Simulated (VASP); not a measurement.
# SiC in VASP: single point with PBE+D3(BJ)

Aim: the single point of SiC with PBE+D3(BJ).

Program: VASP 6.6.1. These are calculated values, not measurements. Logs are shortened: lines on timing, memory, paths and dates and some standing lists are left out, and cuts for length are marked.

## 1. The cell of the first run

The cell holds a slab with vacuum, 2 atoms: a = 3.016 Å, b = 3.016 Å, c = 28.000 Å, α = 90.00°, β = 90.00°, γ = 120.00°.

## 2. Single point, PBE+D3(BJ)

The input, INCAR:

```
PREC     = Accurate       # precision mode
ENCUT    = 520            # plane-wave cutoff, eV
EDIFF    = 1E-6           # SCF threshold, eV
ISMEAR   = 0              # smearing method
SIGMA    = 0.02           # smearing width, eV
LREAL    = False          # projectors in reciprocal space
LASPH    = True           # aspherical terms in the spheres
NELM     = 120            # most SCF steps
ALGO     = Normal         # electronic algorithm
ISIF     = 2              # what is computed and relaxed
LWAVE    = False          # write WAVECAR
LCHARG   = False          # write CHGCAR
LDIPOL   = True         
IDIPOL   = 3            
DIPOL    = 0.5 0.5 0.500
GGA      = PE             # functional
IVDW     = 12             # dispersion correction
NBANDS   = 11             # bands
GGA_COMPAT= False        
NELMDL   = -8
```

The input, KPOINTS:

```
Automatic mesh
0
Gamma
  9 9 1
```

The input, POSCAR:

```
SiC
1.0
    3.0160000000      0.0000000000      0.0000000000
   -1.5080000000      2.6119326178      0.0000000000
    0.0000000000      0.0000000000     28.0000000000
C Si
1 1
Direct
    0.3333333333      0.6666666667      0.5000000000
    0.6666666667      0.3333333333      0.5000000000
```

Potentials or basis: VASP PAW PBE potentials, release 64 (C, Si).

Run with:

```console
cat potpaw_PBE.64/C/POTCAR potpaw_PBE.64/Si/POTCAR > POTCAR
mpirun -np 1 vasp_std > vasp.out
```

OUTCAR:

```text
PREC = Accurate
   ENCUT = 520
   EDIFF = 1E-6
   ISMEAR = 0
   LREAL = False
   LASPH = True
   NELM = 120
   ISIF = 2
   GGA = PE
   IVDW = 12
   NELMDL = -8
 IVDW          = 12

 ion  position               nearest neighbor table
   1  0.333  0.667  0.500-   2 1.74   2 1.74   2 1.74
   2  0.667  0.333  0.500-   1 1.74   1 1.74   1 1.74

  LATTYP: Found a hexagonal cell.
 ALAT       =     3.0160000000
 C/A-ratio  =     9.2838196286

  Lattice vectors:

 A1 = (   3.0160000000,   0.0000000000,   0.0000000000)
 A2 = (  -1.5080000000,   2.6119326178,   0.0000000000)
 A3 = (   0.0000000000,   0.0000000000,  28.0000000000)

Analysis of symmetry for initial positions (statically):
=====================================================================
 Subroutine PRICEL returns:
 Original cell was already a primitive cell.

 Routine SETGRP: Setting up the symmetry group for a
 hexagonal supercell.

 Subroutine GETGRP returns: Found 12 space group operations
 (whereof 12 operations were pure point group operations)
 out of a pool of 24 trial point group operations.

The static configuration has the point symmetry D_3h.

Analysis of symmetry for dynamics (positions and initial velocities):
=====================================================================
 Subroutine PRICEL returns:
 Original cell was already a primitive cell.

 Routine SETGRP: Setting up the symmetry group for a
 hexagonal supercell.

 Subroutine GETGRP returns: Found 12 space group operations
 (whereof 12 operations were pure point group operations)
 out of a pool of 24 trial point group operations.

The dynamic configuration has the point symmetry D_3h.

 Subroutine INISYM returns: Found 12 space group operations
 (whereof 12 operations are pure point group operations),
 and found     1 'primitive' translations

----------------------------------------------------------------------------------------

                                     Primitive cell

  volume of cell :     220.5725

  direct lattice vectors                    reciprocal lattice vectors
     3.016000000  0.000000000  0.000000000     0.331564987  0.191429134  0.000000000
    -1.508000000  2.611932618  0.000000000     0.000000000  0.382858269  0.000000000
     0.000000000  0.000000000 28.000000000     0.000000000  0.000000000  0.035714286

  length of vectors
     3.016000000  3.016000000 28.000000000     0.382858269  0.382858269  0.035714286

  position of ions in fractional coordinates (direct lattice)
     0.333333333  0.666666667  0.500000000
     0.666666667  0.333333333  0.500000000

  ion indices of the primitive-cell ions
   primitive index   ion index
[... 79 lines left out ...]
   IMIX   =      4    mixing-type and parameters
     AMIX     =   0.40;   BMIX     =  1.00
     AMIX_MAG =   1.60;   BMIX_MAG =  1.00
  volume/ion in A,a.u.               =     110.29       744.25
  Fermi-wavevector in a.u.,A,eV,Ry     =   0.541902  1.024047  3.995462  0.293658
  Thomas-Fermi vector in A             =   1.569692
   LORBIT       =      0    0 simple, 1 ext, 2 COOP (PROOUT), +10 PAW based schemes
   GGA     = PE    functional components
   LHFCALC =     F    Hartree Fock is set to
   AEXX    =    0.0000 exact exchange contribution
   IVDW    =    12    specifies the selected vdW correction
   LEPSILON=     F    determine dielectric tensor
   LRPA    =     F    only Hartree local field effects (RPA)
 non-spin polarized calculation
 Gauss-broadening in eV      SIGMA  =   0.02
  energy-cutoff  :      520.00
  volume of cell :      220.57
 maximum number of plane-waves:      5997
 NGX is ok and might be reduce to    24
   NGX = 11   NGY = 11   NGZ =105

 dipolmoment           0.000000      0.000000      0.000000 electrons x Angstroem

 number of electron       7.9999999 magnetization

 dipolmoment           0.000000      0.000000     -0.000000 electrons x Angstroem

 Free energy of the ion-electron system (eV)
  ---------------------------------------------------
  ext. energy  EPLUGINS =         0.00000000
  ---------------------------------------------------
  free energy    TOTEN  =       -13.96612696 eV

  energy without entropy =      -13.96612696  energy(sigma->0) =      -13.96612696

 E-fermi :  -3.6660     XC(G=0):  -1.5932

 val. band max:       -3.7809255598   @ k =   0.3333   0.3333   0.0000
 cond. band min:      -1.0157229712   @ k =   0.4444   0.1111   0.0000
 fundamental gap:      2.7652025886
 Fermi energy:        -3.6659620989

 k-point     1 :       0.0000    0.0000    0.0000
  band No.  band energies     occupation
      1     -17.7684      2.00000
      2      -7.7642      2.00000
      3      -4.9906      2.00000
      4      -4.9906      2.00000
      5      -0.6317      0.00000
      6       0.8961      0.00000
      7       1.2180      0.00000
      8       1.6142      0.00000
      9       1.6860      0.00000
     10       2.5739      0.00000
     11       2.6194      0.00000
[... 141 lines left out ...]
 k-point    12 :       0.3333    0.3333    0.0000
  band No.  band energies     occupation
      1     -13.9731      2.00000
      2     -10.9877      2.00000
      3      -9.6272      2.00000
      4      -3.7809      2.00000
      5      -0.9652      0.00000
      6       3.2256      0.00000
      7       3.9041      0.00000
      8       5.4208      0.00000
      9       7.0705      0.00000
     10       7.9863      0.00000
     11       8.1116      0.00000

------------------------ aborting loop because EDIFF is reached ----------------------------------------

 vacuum level on the upper side and lower side of the slab       (xc-potential included)        -0.008        -0.008

 Edisp (eV)   -0.25586

 E8    (eV) :    -0.1013

  FORCE on cell =-STRESS in cart. coord.  units (eV):
  Direction    XX          YY          ZZ          XY          YZ          ZX
  --------------------------------------------------------------------------------------
  -------------------------------------------------------------------------------------
  Total       3.14808     3.14808    -0.00669     0.00000    -0.00000    -0.00000
  in kB      22.86678    22.86678    -0.04858     0.00000    -0.00000    -0.00000
  external pressure =       15.23 kB  Pullay stress =        0.00 kB

 VOLUME and BASIS-vectors are now :
 -----------------------------------------------------------------------------
  energy-cutoff  :      520.00
  volume of cell :      220.57
      direct lattice vectors                 reciprocal lattice vectors
     3.016000000  0.000000000  0.000000000     0.331564987  0.191429134  0.000000000
    -1.508000000  2.611932618  0.000000000     0.000000000  0.382858269  0.000000000
     0.000000000  0.000000000 28.000000000     0.000000000  0.000000000  0.035714286

 POSITION                                       TOTAL-FORCE (eV/Angst)
 -----------------------------------------------------------------------------------
     -0.00000      1.74129     14.00000         0.000000     -0.000000      0.000000
      1.50800      0.87064     14.00000        -0.000000      0.000000      0.000000
 -----------------------------------------------------------------------------------
    total drift:                               -0.000000      0.000000     -0.000000

  FREE ENERGIE OF THE ION-ELECTRON SYSTEM (eV)
  ---------------------------------------------------
  free  energy   TOTEN  =       -14.2219910681 eV

  energy  without entropy=      -14.2219910681  energy(sigma->0) =      -14.22199107

 vacuum level on the upper side and lower side of the slab         1.203         1.203
```

OSZICAR:

```text
N       E                     dE             d eps       ncg     rms          rms(c)
DAV:   1     0.540067442117E+02    0.54007E+02   -0.26137E+03   264   0.474E+02
DAV:   2    -0.877110620892E+01   -0.62778E+02   -0.51581E+02   394   0.889E+01
DAV:   3    -0.170765031252E+02   -0.83054E+01   -0.82943E+01   383   0.435E+01
[... 18 lines left out ...]
DAV:  22    -0.139661099880E+02   -0.10903E-04   -0.46911E-07   335   0.323E-03    0.558E-03
DAV:  23    -0.139661216754E+02   -0.11687E-04   -0.11159E-06   318   0.448E-03    0.150E-03
DAV:  24    -0.139661238646E+02   -0.21892E-05   -0.38895E-08   376   0.100E-03    0.510E-04
DAV:  25    -0.139661266340E+02   -0.27695E-05   -0.40963E-08   306   0.772E-04    0.232E-04
DAV:  26    -0.139661269613E+02   -0.32722E-06   -0.17391E-09   332   0.169E-04
   1 F= -.14221991E+02 E0= -.14221991E+02  d E =-.124527E-17
```

Wall time 43 s (1 thread of Intel Xeon Platinum 8559C (Emerald Rapids), shared host); peak memory 0.34 GiB.

Results:

| Property | Result |
| --- | --- |
| Free energy | -14.2220 eV |
| Band gap on the k mesh | 2.77 eV (least direct gap 2.82 eV) |
| Dispersion energy per atom | -0.128 eV |

Levels at points of the mesh, in eV from the valence-band top:
| k point | band 1 | band 2 | band 3 | band 4 | band 5 | band 6 | band 7 | band 8 | band 9 |
| --- | --- | --- | --- | --- | --- | --- | --- | --- | --- |
| (0.00, 0.00, 0.00) | -13.99 | -3.98 | -1.21 | -1.21 | 3.15 | 4.68 | 5.00 | 5.40 | 5.47 |
